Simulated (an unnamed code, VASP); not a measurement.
# Two plane-wave programs on TiCo

```
Ti Co
1.0
     3.02805    0.00000    0.00000
     0.00000    3.02805    0.00000
     0.00000    0.00000    3.02805
Ti Co
1 1
Direct
  0.00000 0.00000 0.00000
  0.50000 0.50000 0.50000
```

Alike in both runs: task single point; functional r2SCAN; k mesh 12 × 12 × 12; occupations gaussian, width 0.05 eV; collinear spin.

|  | VASP | unnamed code |
| --- | --- | --- |
| version | VASP 6.6.1 | unnamed code |
| potentials or method | VASP PAW PBE potentials, release 64 (Ti_sv, Co) | scalar-relativistic, plane waves, PAW |
| plane-wave cutoff (eV) | 520 | 500 |
| valence electrons in the cell | 21 | 29 |

The unnamed code gave:

* gap on the k mesh at the Fermi level (eV): none
* pressure (GPa): -5.7
* net moment per atom (μB): 0.45
* size of the moment on the site where the two differ most (μB): 1.49

Which values does VASP return?

gap on the k mesh at the Fermi level (eV): none; pressure (GPa): -5.4; net moment per atom (μB): 0.45; size of the moment on the site where the two differ most (μB): 1.46.

VASP's potentials were made for PBE, not for r2SCAN. Site moments also hang on the region over which each program counts them. A gap of «none» marks a metal or a gap that the smearing closes. With one functional, cell and mesh, what is left measures potentials, basis and numerics. VASP's potentials hold 21 valence electrons a cell and the unnamed code's 29, so a difference there can come from the potentials and not from the codes. The unnamed code's warnings: stability check not made.

How long it took:

- unnamed code: 10 s of wall time on 4 threads of an Intel Xeon Platinum 8259CL (Skylake/Cascade Lake), started by `dft run input.yaml --threads 4 --pin off --max-ram 7168MiB --backend cpu --events-out ev --progress --plain --runs-dir out`.

Each time is that of a single run on a shared host, so it is rough. A run may also have computed things that aren't shown. The unnamed code was a development build.
